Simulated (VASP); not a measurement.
# MgO (P-1) in VASP: further runs, part 2 of 2

VASP 6.6.1. The steps go on from the part before.

### 4 Single point, PBE (the part above a cut slid along it)

Input file INCAR:

```
SYSTEM = MgO
PREC = Accurate
ENCUT = 520
EDIFF = 1E-7
ISMEAR = 0
SIGMA = 0.05
LREAL = .False.
LASPH = .True.
NELM = 100
ALGO = Normal
ISIF = 2
LWAVE = .False.
LCHARG = .False.
GGA = PE
NBANDS = 36
```

Input file KPOINTS:

```
Automatic mesh
0
Gamma
  7 7 2
  0 0 0
```

Input file POSCAR:

```
MgO
1.0
   -3.5213164963      0.0000000000      0.0000000000
   -1.7606582481     -3.0495495406      0.0000000000
   -3.2278734549     -2.0330330271     12.7181472718
Mg O
6 6
Direct
    0.6180458333      0.6111000000      0.0833500000
    0.4236013889      0.3888777778      0.4166833333
    0.2291569444      0.1666555556      0.7500166667
   -0.2013986111     -0.2777888889      0.9166833333
    0.1874902778      0.1666555556      0.2500166667
   -0.0069541667     -0.0555666667      0.5833500000
    0.1319347222      0.0555444444      0.9166833333
    0.5208236111      0.4999888889      0.2500166667
    0.3263791667      0.2777666667      0.5833500000
    0.2847125000      0.2777666667      0.0833500000
    0.0902680556      0.0555444444      0.4166833333
   -0.1041763889     -0.1666777778      0.7500166667
```

Potentials or basis: VASP PAW PBE potentials, release 64 (Mg, O).

Launch:

```console
cat potpaw_PBE.64/Mg/POTCAR potpaw_PBE.64/O/POTCAR > POTCAR
mpirun -np 1 vasp_std > vasp.out
```

OUTCAR:

```text
SYSTEM = MgO
   PREC = Accurate
   ENCUT = 520
   EDIFF = 1E-7
   ISMEAR = 0
   LREAL = .False.
   LASPH = .True.
   NELM = 100
   ISIF = 2
   GGA = PE

 ion  position               nearest neighbor table
   1  0.618  0.611  0.083-  10 2.03  10 2.03  10 2.03   8 2.12   4 2.14   7 2.77   5 2.94   5 2.94
                             5 2.94
   2  0.424  0.389  0.417-  11 2.03  11 2.03  11 2.03   8 2.12   9 2.12   5 2.94   5 2.94   5 2.94
                             6 2.94   6 2.94   6 2.94
   3  0.229  0.167  0.750-  12 2.03  12 2.03  12 2.03   7 2.12   9 2.12   4 2.94   4 2.94   4 2.94
                             6 2.94   6 2.94   6 2.94
   4  0.799  0.722  0.917-   7 2.03   7 2.03   7 2.03  12 2.12   1 2.14  10 2.77   3 2.94   3 2.94
                             3 2.94
   5  0.187  0.167  0.250-   8 2.03   8 2.03   8 2.03  11 2.12  10 2.12   2 2.94   2 2.94   2 2.94
                             1 2.94   1 2.94   1 2.94
   6  0.993  0.944  0.583-   9 2.03   9 2.03   9 2.03  12 2.12  11 2.12   3 2.94   2 2.94   2 2.94
                             3 2.94   2 2.94   3 2.94
   7  0.132  0.056  0.917-   4 2.03   4 2.03   4 2.03   3 2.12   1 2.77
   8  0.521  0.500  0.250-   5 2.03   5 2.03   5 2.03   2 2.12   1 2.12
   9  0.326  0.278  0.583-   6 2.03   6 2.03   6 2.03   3 2.12   2 2.12
[... 1162 lines left out ...]
  FORCE on cell =-STRESS in cart. coord.  units (eV):
  Direction    XX          YY          ZZ          XY          YZ          ZX
  --------------------------------------------------------------------------------------
  -------------------------------------------------------------------------------------
  Total       -4.2687909     -4.4963050      9.2794153      1.3718486     -0.3785479      1.6489219
  in kB      -50.0784481    -52.7474829    108.8595636     16.0935618     -4.4408579     19.3439904
  external PRESSURE =       2.0112108 kB  Pullay stress =       0.0000000 kB

 VOLUME and BASIS-vectors are now :
 -----------------------------------------------------------------------------
  energy-cutoff  :      520.00
  volume of cell :      136.57
      direct lattice vectors                 reciprocal lattice vectors
    -3.521316496  0.000000000  0.000000000    -0.283984697  0.163958642 -0.045866219
    -1.760658248 -3.049549541  0.000000000     0.000000000 -0.327917283 -0.052418536
    -3.227873455 -2.033033027 12.718147272     0.000000000  0.000000000  0.078627805

 POSITION                                       TOTAL-FORCE (eV/Angst)
 -----------------------------------------------------------------------------------
     -3.52132     -2.03303      1.06006         0.906365     -0.031767      4.472661
     -3.52132     -2.03303      5.29944        -0.000702      0.000169      0.001384
     -3.52132     -2.03303      9.53882         0.000105      0.004434     -0.026127
     -7.04263     -4.06607     11.65851        -0.906365      0.031767     -4.472661
     -1.76066     -1.01652      3.17975        -0.000105     -0.004434      0.026127
     -7.04263     -4.06607      7.41913         0.000702     -0.000169     -0.001384
     -3.52132     -2.03303     11.65851         0.069695      0.123404     -0.114399
     -3.52132     -2.03303      3.17975        -0.017507     -0.003149     -0.010354
     -3.52132     -2.03303      7.41913         0.000800     -0.000048     -0.001624
     -1.76066     -1.01652      1.06006        -0.069695     -0.123404      0.114399
     -1.76066     -1.01652      5.29944        -0.000800      0.000048      0.001624
     -7.04263     -4.06607      9.53882         0.017507      0.003149      0.010354
 -----------------------------------------------------------------------------------
    total drift:                                0.000018     -0.000015      0.000019

  FREE ENERGIE OF THE ION-ELECTRON SYSTEM (eV)
  ---------------------------------------------------
  free  energy   TOTEN  =       -68.0679323204 eV

  energy  without entropy=      -68.0679323204  energy(sigma->0) =      -68.06793232
```

OSZICAR:

```text
N       E                     dE             d eps       ncg     rms          rms(c)
DAV:   1     0.245688066494E+03    0.24569E+03   -0.22927E+04  3600   0.119E+03
DAV:   2    -0.604547127310E+02   -0.30614E+03   -0.29220E+03  4668   0.258E+02
DAV:   3    -0.799373999191E+02   -0.19483E+02   -0.19375E+02  4512   0.683E+01
DAV:   4    -0.800901014923E+02   -0.15270E+00   -0.15258E+00  4448   0.687E+00
DAV:   5    -0.800913646498E+02   -0.12632E-02   -0.12629E-02  4376   0.615E-01    0.193E+01
DAV:   6    -0.683003498807E+02    0.11791E+02   -0.47835E+01  4200   0.333E+01    0.648E+00
DAV:   7    -0.681470793984E+02    0.15327E+00   -0.88535E-01  3932   0.502E+00    0.389E+00
DAV:   8    -0.680717971123E+02    0.75282E-01   -0.34714E-01  4244   0.453E+00    0.754E-01
DAV:   9    -0.680648932994E+02    0.69038E-02   -0.42900E-02  4508   0.109E+00    0.215E-01
DAV:  10    -0.680681347356E+02   -0.32414E-02   -0.63408E-03  3968   0.450E-01    0.157E-01
DAV:  11    -0.680678668740E+02    0.26786E-03   -0.12792E-03  4392   0.217E-01    0.503E-02
DAV:  12    -0.680679156984E+02   -0.48824E-04   -0.34998E-04  4044   0.112E-01    0.186E-02
DAV:  13    -0.680679318052E+02   -0.16107E-04   -0.23974E-05  3976   0.316E-02    0.115E-02
DAV:  14    -0.680679320215E+02   -0.21634E-06   -0.10147E-05  4208   0.168E-02    0.277E-03
DAV:  15    -0.680679323853E+02   -0.36377E-06   -0.16049E-06  4020   0.813E-03    0.176E-03
DAV:  16    -0.680679323204E+02    0.64869E-07   -0.10917E-07  3188   0.290E-03
   1 F= -.68067932E+02 E0= -.68067932E+02  d E =-.156741E-12
```

stdout:

```text
POSCAR found type information on POSCAR MgO
 POSCAR found :  2 types and      12 ions
 scaLAPACK will be used
 LDA part: xc-table for (Slater+PW92), standard interpolation
 POSCAR, INCAR and KPOINTS ok, starting setup
 FFT: planning ... GRIDC
 FFT: planning ... GRID_SOFT
 FFT: planning ... GRID
 WAVECAR not read
 entering main loop
```

It took 10 min on 1 thread of Intel Xeon 8259CL, shared host; peak memory 0.33 GiB.

Results:

```
Free energy            : -68.0679 eV
Pressure               : 0.2 GPa
Largest force          : 4.564 eV/Å
Band gap on the k mesh : 2.73 eV
```

Forces in eV/Å, atoms in the order of the input:
```
Mg   0.906 -0.032  4.473
Mg  -0.001  0.000  0.001
Mg   0.000  0.004 -0.026
Mg  -0.906  0.032 -4.473
Mg   0.000 -0.004  0.026
Mg   0.001  0.000 -0.001
O    0.070  0.123 -0.114
O   -0.018 -0.003 -0.010
O    0.001  0.000 -0.002
O   -0.070 -0.123  0.114
O   -0.001  0.000  0.002
O    0.018  0.003  0.010
```

Stress tensor (GPa, compression positive):
```
-5.01  1.61  1.93
 1.61 -5.27 -0.44
 1.93 -0.44 10.89
```

Caveat: the cell differs from its parent crystal (the part above a cut slid along it); the stress differs along the axes, from -5 to 11 GPa; forces of over 1 eV/Å act on the atoms, so gaps and moduli don't describe the material at rest. A k mesh can miss the band edges.

### 5 Single point, PBE (the part above a cut slid along it)

Input file INCAR:

```
SYSTEM = MgO
ALGO     = Normal         ! electronic algorithm
EDIFF    = 1E-6           ! SCF threshold, eV
ENCUT    = 520            ! plane-wave cutoff, eV
GGA      = PE             ! functional
ISIF     = 2              ! what is computed and relaxed
ISMEAR   = 0              ! smearing method
LASPH    = .True.         ! aspherical terms in the spheres
LCHARG   = .False.        ! write CHGCAR
LREAL    = .False.        ! projectors in reciprocal space
LWAVE    = .False.        ! write WAVECAR
NBANDS   = 36             ! bands
NELM     = 100            ! most SCF steps
PREC     = Accurate       ! precision mode
SIGMA    = 0.05           ! smearing width, eV
```

Input file KPOINTS:

```
k-points
0
Gamma
  7 7 2
  0 0 0
```

Input file POSCAR:

```
MgO
1.0
   -3.5213164963      0.0000000000      0.0000000000
   -1.7606582481     -3.0495495406      0.0000000000
   -2.6409873722     -2.0330330271     12.7181472718
Mg O
6 6
Direct
    0.6319375000      0.6111000000      0.0833500000
    0.4930486111      0.3888777778      0.4166833333
    0.3541597222      0.1666555556      0.7500166667
   -0.0486180556     -0.2777888889      0.9166833333
    0.2291597222      0.1666555556      0.2500166667
    0.0902708333     -0.0555666667      0.5833500000
    0.2847152778      0.0555444444      0.9166833333
    0.5624930556      0.4999888889      0.2500166667
    0.4236041667      0.2777666667      0.5833500000
    0.2986041667      0.2777666667      0.0833500000
    0.1597152778      0.0555444444      0.4166833333
    0.0208263889     -0.1666777778      0.7500166667
```

Launch:

```console
cat potpaw_PBE.64/Mg/POTCAR potpaw_PBE.64/O/POTCAR > POTCAR
mpirun -np 1 vasp_std > vasp.out
```

Wall time 10 min (1 thread of Intel Xeon 8259CL, shared host); peak memory 0.33 GiB.

It converged, with:

- Free energy: -68.8147 eV
- Pressure: 0.0 GPa
- Largest force: 3.152 eV/Å
- Band gap on the k mesh: 2.55 eV

Forces on the atoms (eV/Å):
```
Mg   1.664 -0.231  2.668
Mg  -0.001 -0.001  0.002
Mg   0.000  0.032 -0.033
Mg  -1.664  0.231 -2.668
Mg   0.000 -0.032  0.033
Mg   0.001  0.001 -0.002
O    0.183  0.917 -0.512
O   -0.034 -0.023 -0.010
O    0.001  0.000 -0.002
O   -0.183 -0.917  0.512
O   -0.001  0.000  0.002
O    0.034  0.023  0.010
```

Stress tensor (GPa, compression positive):
```
-2.89  3.21  3.40
 3.21 -4.47 -3.27
 3.40 -3.27  7.45
```

Levels at points of the mesh, in eV from the valence-band top:
```
           k point  band 20  band 21  band 22  band 23  band 24  band 25  band 26  band 27  band 28  band 29
(0.00, 0.00, 0.00)    -1.23    -1.22    -1.15    -0.96     0.00     2.55     4.20     4.64     6.83     7.11
(0.00, 0.00, 0.50)    -1.15    -1.12    -1.10    -0.85    -0.29     2.89     3.51     5.51     5.89     8.08
```

Caveat: the cell differs from its parent crystal (the part above a cut slid along it); the stress differs along the axes, from -4 to 7 GPa; forces of over 1 eV/Å act on the atoms, so gaps and moduli don't describe the material at rest. A k mesh can miss the band edges.

### 6 Summary

```tsv
cell	gap on the mesh (eV)	pressure (GPa)	largest force (eV/Å)
a = 3.521, b = 3.521, c = 12.722 Å, angles 88.7, 89.3, 60.0°, 12 atoms	3.20	-0.6	0.50
a = 3.521, b = 3.521, c = 12.749 Å, angles 86.0, 88.0, 60.0°, 12 atoms	2.76	-0.3	1.63
a = 3.521, b = 3.521, c = 13.278 Å, angles 75.3, 75.9, 60.0°, 12 atoms	2.73	0.2	4.56
a = 3.521, b = 3.521, c = 13.148 Å, angles 76.4, 78.4, 60.0°, 12 atoms	2.55	0.0	3.15
```

Alike in all rows: task single point; level PBE; potentials or basis VASP PAW PBE potentials, release 64 (Mg, O); no spin polarisation; k mesh 7 × 7 × 2; cutoff (eV) 520; smearing gaussian 0.05 eV.

Caveats: forces of over 1 eV/Å act on the atoms, so gaps and moduli don't describe the material at rest (at least some runs); the stress differs along the axes, from -3 to 3 GPa (at least some runs); the stress differs along the axes, from -5 to 11 GPa (at least some runs); the stress differs along the axes, from -4 to 7 GPa (at least some runs).

Total energies depend on the potentials used, so only differences within one code and one set of settings carry meaning.
